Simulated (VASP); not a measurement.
# As in VASP: single point with PBEsol+D4

Aim: the single point of As with PBEsol+D4.

Program: VASP 6.6.1. These are calculated values, not measurements. Logs are shortened: lines on timing, memory, paths and dates and some standing lists are left out, and cuts for length are marked.

### 1 The cell of the first run

The cell holds a sheet with vacuum, 2 atoms: a = 3.600 Å, b = 3.600 Å, c = 15.400 Å, α = 90.00°, β = 90.00°, γ = 120.00°.

### 2 Single point, PBEsol+D4

INCAR

```
SYSTEM = As
PREC = Accurate
ENCUT = 400
EDIFF = 1E-6
ISMEAR = 0
SIGMA = 0.03
LREAL = .False.
LASPH = .True.
NELM = 120
ALGO = Normal
ISIF = 2
LWAVE = .False.
LCHARG = .False.
LDIPOL = .True.
IDIPOL = 3
DIPOL = 0.5 0.5 0.500
GGA = PS
IVDW = 13
NBANDS = 12
GGA_COMPAT = .False.
NELMDL = -8
```

KPOINTS

```
regular mesh
0
Gamma
  12 12 1
  0 0 0
```

POSCAR

```
As
1.0
    3.6000000000      0.0000000000      0.0000000000
   -1.8000000000      3.1176914536      0.0000000000
    0.0000000000      0.0000000000     15.4000000000
As
2
Direct
    0.3333330000      0.6666670000      0.4545454545
    0.6666670000      0.3333330000      0.5454545455
```

Potentials or basis: VASP PAW PBE potentials, release 64 (As).

Started as:

```bash
$ cat potpaw_PBE.64/As/POTCAR > POTCAR
$ mpirun -np 1 vasp_std > vasp.out
```

OUTCAR:

```text
SYSTEM = As
   PREC = Accurate
   ENCUT = 400
   EDIFF = 1E-6
   ISMEAR = 0
   LREAL = .False.
   LASPH = .True.
   NELM = 120
   ISIF = 2
   GGA = PS
   IVDW = 13
   NELMDL = -8

 ion  position               nearest neighbor table
   1  0.333  0.667  0.455-   2 2.51   2 2.51   2 2.51
   2  0.667  0.333  0.545-   1 2.51   1 2.51   1 2.51

  LATTYP: Found a hexagonal cell.
 ALAT       =     3.6000000000
 C/A-ratio  =     4.2777777778

  Lattice vectors:

 A1 = (   3.6000000000,   0.0000000000,   0.0000000000)
 A2 = (  -1.8000000000,   3.1176914536,   0.0000000000)
 A3 = (   0.0000000000,   0.0000000000,  15.4000000000)

Analysis of symmetry for initial positions (statically):
=====================================================================
 Subroutine PRICEL returns:
 Original cell was already a primitive cell.

 Routine SETGRP: Setting up the symmetry group for a
 hexagonal supercell.

 Subroutine GETGRP returns: Found 12 space group operations
 (whereof 12 operations were pure point group operations)
 out of a pool of 24 trial point group operations.

The static configuration has the point symmetry D_3d.

Analysis of symmetry for dynamics (positions and initial velocities):
=====================================================================
 Subroutine PRICEL returns:
 Original cell was already a primitive cell.

 Routine SETGRP: Setting up the symmetry group for a
 hexagonal supercell.

 Subroutine GETGRP returns: Found 12 space group operations
 (whereof 12 operations were pure point group operations)
 out of a pool of 24 trial point group operations.

The dynamic configuration has the point symmetry D_3d.

 Subroutine INISYM returns: Found 12 space group operations
 (whereof 12 operations are pure point group operations),
 and found     1 'primitive' translations

----------------------------------------------------------------------------------------

                                     Primitive cell

  volume of cell :     172.8448

  direct lattice vectors                    reciprocal lattice vectors
     3.600000000  0.000000000  0.000000000     0.277777778  0.160375075  0.000000000
    -1.800000000  3.117691454  0.000000000     0.000000000  0.320750150  0.000000000
     0.000000000  0.000000000 15.400000000     0.000000000  0.000000000  0.064935065

  length of vectors
     3.600000000  3.600000000 15.400000000     0.320750150  0.320750150  0.064935065

  position of ions in fractional coordinates (direct lattice)
     0.333333000  0.666667000  0.454545454
     0.666667000  0.333333000  0.545454546

[... 87 lines left out ...]
   IALGO  =     38    algorithm
   IMIX   =      4    mixing-type and parameters
     AMIX     =   0.40;   BMIX     =  1.00
     AMIX_MAG =   1.60;   BMIX_MAG =  1.00
  volume/ion in A,a.u.               =      86.42       583.21
  Fermi-wavevector in a.u.,A,eV,Ry     =   0.633173  1.196524  5.454693  0.400909
  Thomas-Fermi vector in A             =   1.696740
   LORBIT       =      0    0 simple, 1 ext, 2 COOP (PROOUT), +10 PAW based schemes
   GGA     = PS    functional components
   LHFCALC =     F    Hartree Fock is set to
   AEXX    =    0.0000 exact exchange contribution
   IVDW    =    13    specifies the selected vdW correction
   LEPSILON=     F    determine dielectric tensor
   LRPA    =     F    only Hartree local field effects (RPA)
 non-spin polarized calculation
 Gauss-broadening in eV      SIGMA  =   0.03
  energy-cutoff  :      400.00
  volume of cell :      172.84
 maximum number of plane-waves:      3166
 NGX is ok and might be reduce to    24

 number of electron      10.0000000 magnetization

 number of electron       9.9999998 magnetization

 dipolmoment           0.000000      0.000000     -0.000000 electrons x Angstroem

 Free energy of the ion-electron system (eV)
  ---------------------------------------------------
  ext. energy  EPLUGINS =         0.00000000
  ---------------------------------------------------
  free energy    TOTEN  =       -10.00016356 eV

  energy without entropy =      -10.00016356  energy(sigma->0) =      -10.00016356

 E-fermi :  -2.7618     XC(G=0):  -3.3790

 val. band max:       -2.9504428027   @ k =   0.0000   0.0000   0.0000
 cond. band min:      -1.4098755155   @ k =   0.3333   0.0000   0.0000
 fundamental gap:      1.5405672872
 Fermi energy:        -2.7618131646

 k-point     1 :       0.0000    0.0000    0.0000
  band No.  band energies     occupation
      1     -16.4732      2.00000
      2     -10.1755      2.00000
      3      -3.5431      2.00000
      4      -2.9505      2.00000
      5      -2.9504      2.00000
      6      -1.0508      0.00000
      7       0.5209      0.00000
      8       0.5210      0.00000
      9       2.0794      0.00000
     10       2.1229      0.00000
     11       3.6364      0.00000
     12       4.6056      0.00000
[... 256 lines left out ...]
 k-point    19 :       0.3333    0.3333    0.0000
  band No.  band energies     occupation
      1     -12.9160      2.00000
      2     -12.9160      2.00000
      3      -7.3722      2.00000
      4      -4.9717      2.00000
      5      -4.9716      2.00000
      6      -1.0386      0.00000
      7       1.5626      0.00000
      8       1.5626      0.00000
      9       5.1039      0.00000
     10       5.9571      0.00000
     11       5.9571      0.00000
     12       6.6920      0.00000

------------------------ aborting loop because EDIFF is reached ----------------------------------------

 vacuum level on the upper side and lower side of the slab       (xc-potential included)        -0.115        -0.115

  DFT-D4 for vdW energy calculation

  Edisp (eV):   -0.22800

  FORCE on cell =-STRESS in cart. coord.  units (eV):
  Direction    XX          YY          ZZ          XY          YZ          ZX
  --------------------------------------------------------------------------------------
  -------------------------------------------------------------------------------------
  Total      -0.98396    -0.98396    -0.35013     0.00000    -0.00000     0.00000
  in kB      -9.12078    -9.12078    -3.24547     0.00000    -0.00000     0.00000
  external pressure =       -7.16 kB  Pullay stress =        0.00 kB

 VOLUME and BASIS-vectors are now :
 -----------------------------------------------------------------------------
  energy-cutoff  :      400.00
  volume of cell :      172.84
      direct lattice vectors                 reciprocal lattice vectors
     3.600000000  0.000000000  0.000000000     0.277777778  0.160375075  0.000000000
    -1.800000000  3.117691454  0.000000000     0.000000000  0.320750150  0.000000000
     0.000000000  0.000000000 15.400000000     0.000000000  0.000000000  0.064935065

 POSITION                                       TOTAL-FORCE (eV/Angst)
 -----------------------------------------------------------------------------------
     -0.00000      2.07846      7.00000        -0.000000     -0.000000      0.243252
      1.80000      1.03923      8.40000         0.000000      0.000000     -0.243252
 -----------------------------------------------------------------------------------
    total drift:                               -0.000000      0.000000      0.000000

  FREE ENERGIE OF THE ION-ELECTRON SYSTEM (eV)
  ---------------------------------------------------
  free  energy   TOTEN  =       -10.2281593985 eV

  energy  without entropy=      -10.2281593985  energy(sigma->0) =      -10.22815940

 vacuum level on the upper side and lower side of the slab         2.335         2.335
```

OSZICAR:

```text
N       E                     dE             d eps       ncg     rms          rms(c)
DAV:   1     0.460211803444E+02    0.46021E+02   -0.28836E+03   456   0.472E+02
DAV:   2    -0.592417594621E+01   -0.51945E+02   -0.49125E+02   744   0.946E+01
DAV:   3    -0.100053875382E+02   -0.40812E+01   -0.40663E+01   592   0.317E+01
[... 12 lines left out ...]
DAV:  16    -0.100000914304E+02   -0.62134E-04   -0.24611E-06   656   0.676E-03    0.302E-03
DAV:  17    -0.100001348960E+02   -0.43466E-04   -0.19296E-06   576   0.493E-03    0.901E-04
DAV:  18    -0.100001564150E+02   -0.21519E-04   -0.10950E-06   512   0.282E-03    0.536E-04
DAV:  19    -0.100001626655E+02   -0.62505E-05   -0.26346E-07   564   0.126E-03    0.139E-04
DAV:  20    -0.100001635627E+02   -0.89717E-06   -0.35833E-08   480   0.431E-04
   1 F= -.10228159E+02 E0= -.10228159E+02  d E =-.157423E-20
```

Run time: 25 s. Hardware: 1 thread of Intel Xeon (Emerald Rapids), shared host; peak memory 0.22 GiB.

Results:

```
Free energy                : -10.2282 eV
Largest force              : 0.243 eV/Å
Band gap on the k mesh     : 1.54 eV (least direct gap 1.90 eV)
Dispersion energy per atom : -0.114 eV
```

Forces in eV/Å, atoms in the order of the input:
```
As   0.000  0.000  0.243
As   0.000  0.000 -0.243
```

Levels at points of the mesh, in eV from the valence-band top:
```tsv
k point	band 1	band 2	band 3	band 4	band 5	band 6	band 7	band 8	band 9	band 10
(0.00, 0.00, 0.00)	-13.52	-7.23	-0.59	0.00	0.00	1.90	3.47	3.47	5.03	5.07
(0.50, 0.00, 0.00)	-11.08	-9.14	-3.46	-1.89	-1.62	1.89	3.07	4.47	6.23	8.35
```

Caveat: the PAW data sets were made with another functional, which shifts forces and pressure a little.
